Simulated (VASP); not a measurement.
A run of VASP 6.6.1 is set up as follows.

Contents of POSCAR:

```
BaTiO3
1.0
    4.1330293350      0.0000000000      0.0000000000
    0.0000000000      4.1330293350      0.0000000000
    0.0000000000      0.0000000000      5.0356130000
Ba Ti O
1 1 3
Direct
    0.0000000000      0.0000000000      0.0000000000
    0.5000000000      0.5000000000      0.5000000000
    0.0000000000      0.5000000000      0.5000000000
    0.5000000000      0.0000000000      0.5000000000
    0.0000000000      0.0000000000      0.5000000000
```

File INCAR.step1:

```
SYSTEM = BaTiO3
PREC = Accurate
ENCUT = 660
ISMEAR = -1
SIGMA = 0.05
LREAL = .False.
LASPH = .True.
NELM = 120
NBANDS = 28
GGA = PE
ALGO = Normal
EDIFF = 1E-5
LWAVE = .True.
LCHARG = .False.
GGA_COMPAT = .False.
```

The input INCAR.step2:

```
SYSTEM = BaTiO3
PREC = Accurate
ENCUT = 660
EDIFF = 1E-6
ISMEAR = -1
SIGMA = 0.05
LREAL = .False.
LASPH = .True.
NELM = 120
ALGO = Normal
ISIF = 2
LWAVE = .False.
LCHARG = .False.
METAGGA = R2SCAN
LMIXTAU = .True.
NBANDS = 28
ISTART = 1
GGA_COMPAT = .False.
```

Contents of KPOINTS:

```
regular mesh
0
Gamma
  6 6 4
  0 0 0
```

Potentials or basis: VASP PAW PBE potentials, release 64 (Ba_sv, Ti_sv, O).

Launch:

```console
$ cat potpaw_PBE.64/Ba_sv/POTCAR potpaw_PBE.64/Ti_sv/POTCAR potpaw_PBE.64/O/POTCAR > POTCAR
$ cp INCAR.step1 INCAR
$ mpirun -np 1 vasp_std > vasp.out
$ cp INCAR.step2 INCAR
$ mpirun -np 1 vasp_std > vasp.out
```

(1) What does it give for the pressure?

(2) Estimate the band gap on the k mesh.

## Answers

(1) -3.1 GPa.

(2) zero (bands 20 and 21 overlap by 2.11 eV).

Caveat: the cell stands under tension; the PAW data sets were made with another functional, which shifts forces and pressure a little; spin-orbit coupling is left out, which moves the levels of the heavy elements.

Time and hardware: the r2SCAN single point behind this (5 atoms in its input) took 6.5 min of wall time on one MPI rank of Intel Xeon Platinum 8375C (Ice Lake). The host was shared with other jobs.
